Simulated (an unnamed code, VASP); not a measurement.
## Two plane-wave programs on Al

```
CELL_PARAMETERS angstrom
-4.04796 4.04796 0.00000
-4.04796 0.00000 4.04796
0.00000 4.04796 4.04796
ATOMIC_POSITIONS crystal
Al 0.99708 0.00000 0.00000
Al 0.50000 0.00000 0.00000
Al 0.00000 0.50000 0.00000
Al 0.00000 0.00000 0.50000
Al 0.50000 0.50000 0.00000
Al 0.50000 0.00000 0.50000
Al 0.00000 0.50000 0.50000
Al 0.50000 0.50000 0.50000
```

Alike in both runs: task single point; functional PBE; dispersion D3(BJ); k mesh 10 × 10 × 10; occupations gaussian, width 0.15 eV; no spin polarisation.

|  | VASP | unnamed code |
| --- | --- | --- |
| version | VASP 6.6.1 | unnamed code |
| potentials or method | VASP PAW PBE potentials, release 64 (Al) | scalar-relativistic, plane waves, PAW |
| plane-wave cutoff (eV) | 520 | 420 |
| valence electrons in the cell | 24 | 24 |

```tsv
	VASP	unnamed code	unnamed code less VASP
gap on the k mesh at the Fermi level (eV)	none	none	-
pressure (GPa)	-3.8	-3.8	+0.04
rms of the force components (eV/Å)	0.020	0.020	0.0000
```

Atom by atom the forces differ by 0.000 eV/Å (rms over components). A gap of «none» marks a metal or a gap that the smearing closes.

How long it took:

- unnamed code: 14 s of wall time on 2 threads of an Intel Xeon Platinum 8259CL (Skylake/Cascade Lake), started by `dft run input.yaml --threads 2 --pin off --max-ram 5120MiB --backend cpu --events-out ev --progress --plain --runs-dir out`.

Each run was timed once on a shared host, so it is rough. A time includes anything else that the run computed. The unnamed code was a development build.
